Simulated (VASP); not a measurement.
# Au (Fm-3m) in VASP: single point with LDA

Aim: the single point of Au with LDA.

All numbers are computed with VASP 6.6.1; they aren't measurements. Logs are shortened: lines on timing, memory, paths and dates and some standing lists are left out, and cuts for length are marked.

**1. The cell of the first run**

Symmetry: Fm-3m, No. 225, cubic system. The conventional cell has a = 4.048 Å, b = 4.048 Å, c = 4.048 Å, α = 90.00°, β = 90.00°, γ = 90.00°. Within 3.8 Å of Au (site symmetry m-3m) lie 12 Au at 2.86 Å.

**2. Single point, LDA**

File POSCAR:

```
Au
1.0
    0.0000000000      2.0241391429      2.0241391429
    2.0241391429      0.0000000000      2.0241391429
    2.0241391429      2.0241391429      0.0000000000
Au
1
Direct
    0.0000000000      0.0000000000      0.0000000000
```

File INCAR.step1:

```
PREC = Accurate
ENCUT = 400
EDIFF = 1E-6
ISMEAR = 0
SIGMA = 0.1
LREAL = F
LASPH = T
NELM = 120
ALGO = Normal
ISIF = 2
LWAVE = F
LCHARG = T
LMAXMIX = 4
NBANDS = 12
GGA_COMPAT = F
NEDOS = 2001
LORBIT = 11
```

File KPOINTS.step1:

```
Automatic mesh
0
Gamma
  18 18 18
```

File INCAR.step2:

```
PREC = Accurate
ENCUT = 400
EDIFF = 1E-6
ISMEAR = -5
SIGMA = 0.1
LREAL = F
LASPH = T
NELM = 120
ALGO = Normal
ISIF = 2
LWAVE = F
LCHARG = F
LMAXMIX = 4
LORBIT = 11
NBANDS = 12
NEDOS = 1001
ICHARG = 11
GGA_COMPAT = F
```

File KPOINTS.step2:

```
Automatic mesh
0
Gamma
  27 27 27
```

Potentials or basis: VASP PAW LDA potentials, release 64 (Au).

The run is started by

```
$ cat potpaw_LDA.64/Au/POTCAR > POTCAR
$ cp INCAR.step1 INCAR
$ cp KPOINTS.step1 KPOINTS
$ mpirun -np 1 vasp_std > vasp.out
$ cp INCAR.step2 INCAR
$ cp KPOINTS.step2 KPOINTS
$ mpirun -np 1 vasp_std > vasp.out
```

OUTCAR:

```text
PREC = Accurate
   ENCUT = 400
   EDIFF = 1E-6
   ISMEAR = -5
   LREAL = F
   LASPH = T
   NELM = 120
   ISIF = 2
   LORBIT = 11
   ICHARG = 11

 ion  position               nearest neighbor table
   1  0.000  0.000  0.000-

  LATTYP: Found a face centered cubic cell.
 ALAT       =     4.0482782858

  Lattice vectors:

 A1 = (   0.0000000000,   2.0241391429,   2.0241391429)
 A2 = (   2.0241391429,   0.0000000000,   2.0241391429)
 A3 = (   2.0241391429,   2.0241391429,   0.0000000000)

Analysis of symmetry for initial positions (statically):
=====================================================================
 Subroutine PRICEL returns:
 Original cell was already a primitive cell.

 Routine SETGRP: Setting up the symmetry group for a
 face centered cubic supercell.

 Subroutine GETGRP returns: Found 48 space group operations
 (whereof 48 operations were pure point group operations)
 out of a pool of 48 trial point group operations.

The static configuration has the point symmetry O_h .

Analysis of symmetry for dynamics (positions and initial velocities):
=====================================================================
 Subroutine PRICEL returns:
 Original cell was already a primitive cell.

 Routine SETGRP: Setting up the symmetry group for a
 face centered cubic supercell.

 Subroutine GETGRP returns: Found 48 space group operations
 (whereof 48 operations were pure point group operations)
 out of a pool of 48 trial point group operations.

The dynamic configuration has the point symmetry O_h .

 Subroutine INISYM returns: Found 48 space group operations
 (whereof 48 operations are pure point group operations),
 and found     1 'primitive' translations

----------------------------------------------------------------------------------------

                                     Primitive cell

  volume of cell :      16.5864

  direct lattice vectors                    reciprocal lattice vectors
     0.000000000  2.024139143  2.024139143    -0.247018591  0.247018591  0.247018591
     2.024139143  0.000000000  2.024139143     0.247018591 -0.247018591  0.247018591
     2.024139143  2.024139143  0.000000000     0.247018591  0.247018591 -0.247018591

  length of vectors
     2.862565028  2.862565028  2.862565028     0.427848751  0.427848751  0.427848751

  position of ions in fractional coordinates (direct lattice)
     0.000000000  0.000000000  0.000000000

  ion indices of the primitive-cell ions
   primitive index   ion index
                 1           1

----------------------------------------------------------------------------------------

 KPOINTS: Automatic mesh

Automatic generation of k-mesh.
 Grid dimensions read from file:
 generate k-points for:   27   27   27

 Generating k-lattice:

  Cartesian coordinates                     Fractional coordinates (reciprocal lattice)
    -0.009148837  0.009148837  0.009148837     0.037037037  0.000000000  0.000000000
     0.009148837 -0.009148837  0.009148837     0.000000000  0.037037037  0.000000000
     0.009148837  0.009148837 -0.009148837     0.000000000  0.000000000  0.037037037

  Length of vectors
     0.015846250  0.015846250  0.015846250

  Shift w.r.t. Gamma in fractional coordinates (k-lattice)
     0.000000000  0.000000000  0.000000000

 TETIRR: Found   2653 inequivalent tetrahedra from   118098

 Subroutine IBZKPT returns following result:
 ===========================================

 Found    560 irreducible k-points:

 Following reciprocal coordinates:
            Coordinates               Weight
  0.000000  0.000000  0.000000      1.000000
  0.037037  0.000000  0.000000      8.000000
  0.074074  0.000000  0.000000      8.000000
  0.111111  0.000000  0.000000      8.000000
  0.148148  0.000000  0.000000      8.000000
  0.185185  0.000000  0.000000      8.000000
[... 16 lines left out ...]
  0.333333  0.037037  0.000000     24.000000
  0.370370  0.037037  0.000000     24.000000
 [... further k-points ...]
   k-points           NKPTS =    560   k-points in BZ     NKDIM =    560   number of bands    NBANDS=     12
   number of dos      NEDOS =   1001   number of ions     NIONS =      1
   total plane-waves  NPLWV =   8000
   dimension x,y,z NGX =    20 NGY =   20 NGZ =   20
   dimension x,y,z NGXF=    40 NGYF=   40 NGZF=   40
   ions per type =               1
   NGX,Y,Z   is equivalent  to a cutoff of  11.62, 11.62, 11.62 a.u.
   NGXF,Y,Z  is equivalent  to a cutoff of  23.23, 23.23, 23.23 a.u.
 SYSTEM =  unknown system
   PREC   = accura    normal or accurate (medium, high low for compatibility)
   ISTART =      0    job   : 0-new  1-cont  2-samecut
   ICHARG =     11    charge: 1-file 2-atom 10-const
   ISPIN  =      1    spin polarized calculation?
   LNONCOLLINEAR =      F non collinear calculations
   LSORBIT =      F    spin-orbit coupling
   LASPH  =      T    aspherical Exc in radial PAW
   ENCUT  =  400.0 eV  29.40 Ry    5.42 a.u.   4.67  4.67  4.67*2*pi/ulx,y,z
   NELM   =    120;   NELMIN=  2; NELMDL=  0     # of ELM steps
   EDIFF  = 0.1E-05   stopping-criterion for ELM
   LREAL  =      F    real-space projection
   EDIFFG = 0.1E-04   stopping-criterion for IOM
   NSW    =      0    number of steps for IOM
   IBRION =     -1    ionic relax: 0-MD 1-quasi-New 2-CG
   NFREE  =      0    steps in history (QN), initial steepest desc. (CG)
   ISIF   =      2    stress and relaxation
   ISYM   =      2    0-nonsym 1-usesym 2-fastsym
   POTIM  = 0.5000    time-step for ionic-motion
   TEBEG  =    0.0;   TEEND  =   0.0 temperature during run
   PSTRESS=    0.0 pullay stress
   NELECT =      11.0000    total number of electrons
   NUPDOWN=      -1.0000    fix difference up-down
   EMIN   =  10.00;   EMAX   =-10.00  energy-range for DOS
   EFERMI =   0.00;   METHOD = LEGACY
   ISMEAR =    -5;   SIGMA  =   0.10  broadening in eV -4-tet -1-fermi 0-gaus
   EFERMI_NEDOS =   21; number of points for ismear=-14 and -15
   IALGO  =     38    algorithm
   IMIX   =      4    mixing-type and parameters
     AMIX     =   0.40;   BMIX     =  1.00
     AMIX_MAG =   1.60;   BMIX_MAG =  1.00
  volume/ion in A,a.u.               =      16.59       111.93
  Fermi-wavevector in a.u.,A,eV,Ry     =   1.427651  2.697869 27.731220  2.038187
  Thomas-Fermi vector in A             =   2.547798
   LORBIT       =     11    0 simple, 1 ext, 2 COOP (PROOUT), +10 PAW based schemes
   GGA     = CA    functional components
   LHFCALC =     F    Hartree Fock is set to
   AEXX    =    0.0000 exact exchange contribution
   IVDW    =     0    specifies the selected vdW correction
   LEPSILON=     F    determine dielectric tensor
   LRPA    =     F    only Hartree local field effects (RPA)
 non-spin polarized calculation
 Fermi weights with tetrahedron method with Bloechl corrections
  energy-cutoff  :      400.00
  volume of cell :       16.59
 maximum number of plane-waves:       314

 number of electron      10.9999996 magnetization

 Free energy of the ion-electron system (eV)
  ---------------------------------------------------
  ext. energy  EPLUGINS =         0.00000000
  ---------------------------------------------------
  free energy    TOTEN  =        -4.44513333 eV

  energy without entropy =       -4.44513333  energy(sigma->0) =       -4.44513333

 E-fermi :   9.7819     XC(G=0): -13.1402

 val. band max:        9.7786419193   @ k =  -0.2963   0.2222   0.0370
 cond. band min:       9.7140442085   @ k =   0.4444   0.4444   0.0000
 fundamental gap:     -0.0645977108
 Fermi energy:         9.7818848598

 k-point     1 :       0.0000    0.0000    0.0000
  band No.  band energies     occupation
      1      -0.4541      2.00000
      2       4.8928      2.00000
      3       4.8928      2.00000
      4       4.8928      2.00000
      5       6.5066      2.00000
      6       6.5066      2.00000
      7      24.1956      0.00000
      8      28.3067      0.00000
      9      28.3067      0.00000
     10      28.3067      0.00000
     11      33.4236      0.00000
     12      38.3108      0.00000

 k-point     2 :       0.0370    0.0000    0.0000
  band No.  band energies     occupation
      1      -0.4047      2.00000
      2       4.8755      2.00000
      3       4.9105      2.00000
      4       4.9105      2.00000
      5       6.4979      2.00000
      6       6.4979      2.00000
      7      24.2587      0.00000
      8      27.9742      0.00000
      9      28.3689      0.00000
     10      28.3689      0.00000
     11      33.7398      0.00000
     12      37.4651      0.00000

 k-point     3 :       0.0741    0.0000    0.0000
  band No.  band energies     occupation
      1      -0.2582      2.00000
      2       4.8271      2.00000
      3       4.9610      2.00000
      4       4.9610      2.00000
      5       6.4755      2.00000
      6       6.4755      2.00000
      7      24.4352      0.00000
      8      27.1620      0.00000
      9      28.5517      0.00000
     10      28.5517      0.00000
     11      34.2907      0.00000
     12      36.4151      0.00000
[... 286 lines left out ...]
 k-point    23 :       0.3333    0.0370    0.0000
  band No.  band energies     occupation
      1       1.9785      2.00000
      2       5.0486      2.00000
      3       5.1167      2.00000
      4       5.3394      2.00000
      5       7.0273      2.00000
      6       7.2010      2.00000
      7      18.2776      0.00000
      8      24.7472      0.00000
      9      28.2225      0.00000
     10      29.3752      0.00000
     11      32.6376      0.00000
     12      33.4165      0.00000

 k-point    24 :       0.3704    0.0370    0.0000
  band No.  band energies     occupation
      1       2.1085      2.00000
      2       4.9790      2.00000
      3       5.0467      2.00000
      4       5.9227      2.00000
      5       7.3292      2.00000
      6       7.4060      2.00000
      7      16.8184      0.00000
      8      24.3896      0.00000
      9      27.7222      0.00000
     10      28.5783      0.00000
     11      33.5693      0.00000
     12      33.8353      0.00000

 [... further k-points ...]

------------------------ aborting loop because EDIFF is reached ----------------------------------------

  FORCE on cell =-STRESS in cart. coord.  units (eV):
  Direction    XX          YY          ZZ          XY          YZ          ZX
  --------------------------------------------------------------------------------------
  -------------------------------------------------------------------------------------
  Total        0.0000869      0.0000869      0.0000869      0.0000000      0.0000000     -0.0000000
  in kB        0.0083955      0.0083955      0.0083955      0.0000000      0.0000000     -0.0000000
  external PRESSURE =       0.0083955 kB  Pullay stress =       0.0000000 kB

 VOLUME and BASIS-vectors are now :
 -----------------------------------------------------------------------------
  energy-cutoff  :      400.00
  volume of cell :       16.59
      direct lattice vectors                 reciprocal lattice vectors
     0.000000000  2.024139143  2.024139143    -0.247018591  0.247018591  0.247018591
     2.024139143  0.000000000  2.024139143     0.247018591 -0.247018591  0.247018591
     2.024139143  2.024139143  0.000000000     0.247018591  0.247018591 -0.247018591

 POSITION                                       TOTAL-FORCE (eV/Angst)
 -----------------------------------------------------------------------------------
      0.00000      0.00000      0.00000         0.000000      0.000000      0.000000
 -----------------------------------------------------------------------------------
    total drift:                                0.000000     -0.000000     -0.000000

  FREE ENERGIE OF THE ION-ELECTRON SYSTEM (eV)
  ---------------------------------------------------
  free  energy   TOTEN  =        -4.4451333267 eV

  energy  without entropy=       -4.4451333267  energy(sigma->0) =       -4.44513333

 total charge

# of ion       s       p       d       tot
------------------------------------------
    1        0.550   0.382   8.760   9.692
```

Run time: 64 s. Hardware: 1 thread of Intel Xeon 8481C, shared host; peak memory 0.19 GiB.

Results:

- Valence electrons inside the program's atomic spheres: Au 9.69

Caveat: spin-orbit coupling is left out, which moves the levels of the heavy elements.
